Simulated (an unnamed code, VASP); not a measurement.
**Ta2C: VASP beside the unnamed code**

```xyz
3
Lattice="2.9858 0.0000 0.0000 -1.4929 2.5857 0.0000 0.0000 0.0000 4.9423" Properties=species:S:1:pos:R:3 pbc="T T T"
Ta    0.0000    1.7238    1.2532
Ta    1.4929    0.8619    3.6891
C     0.0000    0.0000    0.0000
```

Change from the starting cell: strain -0.040 along x and y, +0.000 along z, atoms carried along.

Alike in both runs: task single point; functional r2SCAN; k mesh 18 × 18 × 10; occupations gaussian, width 0.15 eV; no spin polarisation.

```csv
,VASP,unnamed code
version,VASP 6.6.1,unnamed code
potentials or method,"VASP PAW PBE potentials, release 64 (Ta_pv, C)","scalar-relativistic, plane waves, PAW"
plane-wave cutoff (eV),520,500
valence electrons in the cell,26,30
```

```csv
,VASP,unnamed code,unnamed code less VASP
gap on the k mesh at the Fermi level (eV),none,none,-
pressure (GPa),28.9,27.6,-1.22
"traceless stress, the component that is largest in VASP (GPa)",-11.58,-11.55,+0.026
rms of the force components (eV/Å),0.333,0.306,-0.0261
```

VASP's potentials were made for PBE, not for r2SCAN. Atom by atom the forces differ by 0.026 eV/Å (rms over components). A gap of «none» marks a metal or a gap that the smearing closes. VASP's potentials hold 26 valence electrons a cell and the unnamed code's 30, so a difference there can come from the potentials and not from the codes.

Spin-orbit coupling is off throughout.

How long it took:

|  | VASP | unnamed code |
| --- | --- | --- |
| wall time | not given | 11 s |
| run on | 1 core | 2 threads |
| processor | Intel Xeon 8259CL | AMD EPYC 7R43 (Zen 3) |
| launch command | `mpirun -np 1 vasp_std > vasp.out` | `dft run input.yaml --threads 2 --pin off --max-ram 5120MiB --backend cpu --events-out ev --progress --plain --runs-dir out` |

Each run was timed once on a shared host, so it is rough. A time includes anything else that the run computed. The unnamed code was a development build.
